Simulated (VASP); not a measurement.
Here is a VASP 6.6.1 calculation.

Contents of POSCAR:

```
PtSeO
1.0
    3.4379092311      0.0000000000      0.0000000000
   -1.7189546155      2.8284508935      0.0000000000
    0.0000000000      0.0000000000     29.2963762120
Pt O Se
1 1 1
Direct
    0.0015104757      0.0030209515      0.3116745489
    0.3383923819      0.6767847637      0.3453035312
    0.6600971424      0.3201942848      0.2646376108
```

Contents of INCAR.step1:

```
SYSTEM = PtSeO
PREC     = Accurate       ! precision mode
ENCUT    = 520            ! plane-wave cutoff, eV
ISMEAR   = 0              ! smearing method
SIGMA    = 0.01           ! smearing width, eV
LREAL    = .False.        ! projectors in reciprocal space
LASPH    = .True.         ! aspherical terms in the spheres
NELM     = 100            ! most SCF steps
LDIPOL   = .True.       
IDIPOL   = 3            
DIPOL    = 0.5 0.5 0.307
NBANDS   = 18             ! bands
GGA      = PE             ! functional
ALGO     = Normal         ! electronic algorithm
EDIFF    = 1E-4           ! SCF threshold, eV
LWAVE    = .True.         ! write WAVECAR
LCHARG   = .False.        ! write CHGCAR
```

Contents of INCAR.step2:

```
SYSTEM = PtSeO
PREC     = Accurate       ! precision mode
ENCUT    = 520            ! plane-wave cutoff, eV
EDIFF    = 1E-6           ! SCF threshold, eV
ISMEAR   = 0              ! smearing method
SIGMA    = 0.01           ! smearing width, eV
LREAL    = .False.        ! projectors in reciprocal space
LASPH    = .True.         ! aspherical terms in the spheres
NELM     = 100            ! most SCF steps
ALGO     = Normal         ! electronic algorithm
ISIF     = 2              ! what is computed and relaxed
LWAVE    = .False.        ! write WAVECAR
LCHARG   = .False.        ! write CHGCAR
LDIPOL   = .True.       
IDIPOL   = 3            
DIPOL    = 0.5 0.5 0.307
METAGGA  = R2SCAN         ! meta-GGA
LMIXTAU  = .True.       
NBANDS   = 18             ! bands
ISTART   = 1
```

File KPOINTS:

```
Automatic mesh
0
Gamma
  12 12 1
  0 0 0
```

Potentials or basis: VASP PAW PBE potentials, release 64 (Pt, O, Se).

The run is started by

```bash
$ cat potpaw_PBE.64/Pt/POTCAR potpaw_PBE.64/O/POTCAR potpaw_PBE.64/Se/POTCAR > POTCAR
$ cp INCAR.step1 INCAR
$ mpirun -np 1 vasp_std > vasp.out
$ cp INCAR.step2 INCAR
$ mpirun -np 1 vasp_std > vasp.out
```

**Question.** What does it give for the band gap on the k mesh?

**Answer.** 0.87 eV (least direct gap 1.32 eV).

**Question.** Predict the largest force.

**Answer.** 0.059 eV/Å.

Forces on the atoms (eV/Å):
```
Pt   0.000 -0.010 -0.006
O    0.000  0.013  0.057
Se   0.000 -0.003 -0.051
```

Caveat: the cell differs from its parent crystal (uniaxial y strain -5.0%); the PAW data sets were made with another functional, which shifts forces and pressure a little; spin-orbit coupling is left out, which moves the levels of the heavy elements.

Timing: the r2SCAN single point behind this (3 atoms in its input) took 15 min (wall time) on one MPI rank of Intel Xeon 6975P-C (Granite Rapids). The host was shared, so the time is rough.
